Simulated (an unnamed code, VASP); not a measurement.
# CO2: VASP beside the unnamed code

The input POSCAR:

```
CO2
1.0
   -1.9548127153      1.9548127153      2.9673315043
    1.9548127153     -1.9548127153      2.9673315043
    1.9548127153      1.9548127153     -2.9673315043
C O
2 4
Direct
    0.0000000000      0.0000000000      0.0000000000
    0.7500000000      0.2500000000      0.5000000000
    0.3750000000      0.2923507872      0.4173507872
    0.7076492128      0.1250000000      0.0826492128
    0.8750000000      0.9576492128      0.5826492128
    0.0423507872      0.6250000000      0.9173507872
```

The input INCAR.step1:

```
SYSTEM = CO2
PREC = Accurate
ENCUT = 520
EDIFF = 1E-5
ISMEAR = 0
SIGMA = 0.01
LREAL = .False.
LASPH = .True.
NELM = 80
ALGO = Normal
ISIF = 2
LWAVE = .True.
LCHARG = .False.
NBANDS = 25
GGA = PE
```

File INCAR.step2:

```
SYSTEM = CO2
PREC = Accurate
ENCUT = 520
EDIFF = 1E-7
ISMEAR = 0
SIGMA = 0.01
LREAL = .False.
LASPH = .True.
NELM = 80
ALGO = Normal
ISIF = 2
LWAVE = .False.
LCHARG = .False.
GGA = PE
LHFCALC = .True.
HFSCREEN = 0.2079
PRECFOCK = Fast
NBANDS = 25
ISTART = 1
```

Contents of KPOINTS:

```
regular mesh
0
Gamma
  4 4 4
  0 0 0
```

Input for the unnamed code:

```yaml
crystal:
  lattice:
    - [-1.9548127153, 1.9548127153, 2.9673315043]
    - [1.9548127153, -1.9548127153, 2.9673315043]
    - [1.9548127153, 1.9548127153, -2.9673315043]
  atoms:
    - { symbol: C, position: [0.0, 0.0, 0.0] }
    - { symbol: C, position: [0.75, 0.25, 0.5] }
    - { symbol: O, position: [0.375, 0.2923507872, 0.4173507872] }
    - { symbol: O, position: [0.7076492128, 0.125, 0.0826492128] }
    - { symbol: O, position: [0.875, 0.9576492128, 0.5826492128] }
    - { symbol: O, position: [0.0423507872, 0.625, 0.9173507872] }
kpoints:
  mp_grid: { grid: [4, 4, 4] }
hamiltonian:
  xc: hse06
scf:
  occupations: { method: fixed }
  n_extra_bands: 5
output:
  forces: true
  stress: true
  eigenvalues: true
```

Alike in both runs: task single point; functional HSE06; k mesh 4 × 4 × 4; no spin polarisation.

|  | VASP | unnamed code |
| --- | --- | --- |
| version | VASP 6.6.1 | unnamed code |
| potentials or method | VASP PAW PBE potentials, release 64 (C, O) | plane waves, PAW |
| plane-wave cutoff (eV) | 520 | 420 |
| occupations | gaussian, width 0.01 eV | fixed |
| valence electrons in the cell | 32 | 32 |

|  | VASP | unnamed code | unnamed code less VASP |
| --- | --- | --- | --- |
| gap on the k mesh at the Fermi level (eV) | 9.90 | 9.97 | +0.069 |
| pressure (GPa) | -1.8 | -3.8 | -1.98 |
| traceless stress, the component that is largest in VASP (GPa) | 0.98 | 1.15 | +0.172 |
| rms of the force components (eV/Å) | 0.145 | 0.194 | +0.0493 |

Atom by atom the forces differ by 0.049 eV/Å (rms over components). The unnamed code's warnings: stress exchange threshold loose, stress scf threshold loose.

The k mesh is coarse, so the values compare programs but aren't converged.

Time and hardware:

|  | VASP | unnamed code |
| --- | --- | --- |
| wall time | not given | 14 s |
| run on | 1 core | 4 threads |
| processor | Intel Xeon Platinum 8488C (Sapphire Rapids) | Arm Neoverse N1 |
| launch command | `mpirun -np 1 vasp_std > vasp.out` | `dft run input.yaml --threads 4 --pin off --max-ram 4608MiB --backend cpu --events-out ev --progress --plain --runs-dir out` |

Each run was timed once on a shared host, so it is rough. A time includes anything else that the run computed. The unnamed code was a development build.
